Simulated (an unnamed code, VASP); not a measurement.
**PtSe2: VASP beside the unnamed code**

```
CELL_PARAMETERS angstrom
3.72700 0.00000 0.00000
-1.86350 3.22768 0.00000
0.00000 0.00000 5.80000
ATOMIC_POSITIONS crystal
Pt 0.00000 0.00000 0.00000
Se 0.33333 0.66667 0.22732
Se 0.66667 0.33333 0.77268
```

Alike in both runs: functional PBE; k mesh 14 × 14 × 10; occupations gaussian, width 0.02 eV; no spin polarisation.

The unnamed code relaxed the structure, and its values are those at the end. VASP's run is a single point on that final structure, the one shown.

|  | VASP | unnamed code |
| --- | --- | --- |
| version | VASP 6.6.1 | unnamed code |
| potentials or method | VASP PAW PBE potentials, release 64 (Pt, Se) | scalar-relativistic, plane waves, PAW |
| plane-wave cutoff (eV) | 520 | 420 |
| valence electrons in the cell | 22 | 50 |

```tsv
	VASP	unnamed code	unnamed code less VASP
gap on the k mesh at the Fermi level (eV)	0.35	0.36	+0.012
least direct gap on the mesh (eV)	0.75	0.76	+0.012
pressure (GPa)	1.3	1.4	+0.03
```

VASP's potentials hold 22 valence electrons a cell and the unnamed code's 50, so a difference there can come from the potentials and not from the codes. The unnamed code's warnings: stress scf threshold loose.

Spin-orbit coupling is off throughout.

Cost of the runs:

|  | VASP | unnamed code |
| --- | --- | --- |
| wall time | not given | 16 s |
| run on | 1 core | 8 threads |
| processor | Intel Xeon Platinum 8259CL (Skylake/Cascade Lake) | Intel Xeon Platinum 8259CL (Skylake/Cascade Lake) |
| launch command | `mpirun -np 1 vasp_std > vasp.out` | `dft run input.yaml --threads 8 --pin off --max-ram 20480MiB --backend cpu --events-out ev --progress --plain --runs-dir out` |

Each time is that of a single run on a host shared with other jobs, which can slow it. The unnamed code's time covers its whole relaxation, of 6 steps. The unnamed code was a development build.
